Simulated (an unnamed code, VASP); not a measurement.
# Al3C in VASP and in the unnamed code

```
Al C
1.0
     2.85676    0.00000    0.00000
    -1.42838    2.47403    0.00000
     0.00000    0.00000   21.60138
Al C
3 1
Cartesian
  1.4284 0.8247 4.0000
  0.0000 1.6494 6.3007
  0.0000 0.0000 8.6014
  1.4284 -0.8247 10.3614
```

Alike in both runs: task single point; functional PBE; k mesh 9 × 9 × 1; occupations gaussian, width 0.1 eV; collinear spin.

|  | VASP | unnamed code |
| --- | --- | --- |
| version | VASP 6.6.1 | unnamed code |
| potentials or method | VASP PAW PBE potentials, release 64 (Al, C) | scalar-relativistic, plane waves, PAW |
| plane-wave cutoff (eV) | 520 | 420 |
| valence electrons in the cell | 13 | 13 |

```csv
,VASP,unnamed code,unnamed code less VASP
gap on the k mesh at the Fermi level (eV),none,none,-
rms of the force components (eV/Å),0.853,0.855,+0.0015
net moment per atom (μB),0.00,0.00,0.000
```

Atom by atom the forces differ by 0.002 eV/Å (rms over components). A gap of «none» marks a metal or a gap that the smearing closes. The unnamed code's warnings: seeded moment not kept.

Run times:

- unnamed code: 13 s of wall time on 1 thread of an Arm Neoverse V2, started by `dft run input.yaml --threads 1 --pin off --max-ram 3072MiB --backend cpu --events-out ev --progress --plain --runs-dir out`.

Each run was timed once on a host shared with other jobs, which can slow it. A time includes anything else that the run computed. The unnamed code was a development build.
